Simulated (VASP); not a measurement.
Crystal: CdSiN2.

```
CELL_PARAMETERS angstrom
3.03399 0.00000 0.00000
0.00000 3.03399 0.00000
0.00000 0.00000 5.11023
ATOMIC_POSITIONS crystal
Cd 0.00000 0.00000 0.00000
N 0.00000 0.50000 0.31974
N 0.50000 0.00000 0.68026
Si 0.50000 0.50000 0.50000
```

Base run:

- Program: VASP 6.6.1
- Functional: PBE
- Dispersion: D4
- Potentials or basis: VASP PAW PBE potentials, release 64 (Cd, N, Si)
- Cutoff: 600 eV
- k mesh: 6 × 6 × 4
- Occupations: gaussian, width 0.01 eV
- Spin: no spin polarisation

Its results: band gap on the k mesh 1.18 eV (least direct gap 1.22 eV); pressure 0.8 GPa.

Task: The run is repeated on the same cell with these changes: dispersion from D4 to none. What comes out?

Result: Band gap on the k mesh 1.18 eV (least direct gap 1.22 eV); pressure 5.1 GPa.

Dispersion adds attraction, which lowers the pressure at fixed volume and, as a term added to the energy, leaves the levels alone.

Caveats: the cell stands under pressure (at least some runs).

A k mesh can miss the band edges.

Wall times with 4 atoms in the input: PBE+D4 single point, 18 s; PBE single point, 18 s. They ran on one MPI rank of Intel Xeon 8481C. Launch command: `mpirun -np 1 vasp_std > vasp.out`. The times give a sense of scale, and aren't a controlled comparison. The hosts were shared with other jobs.
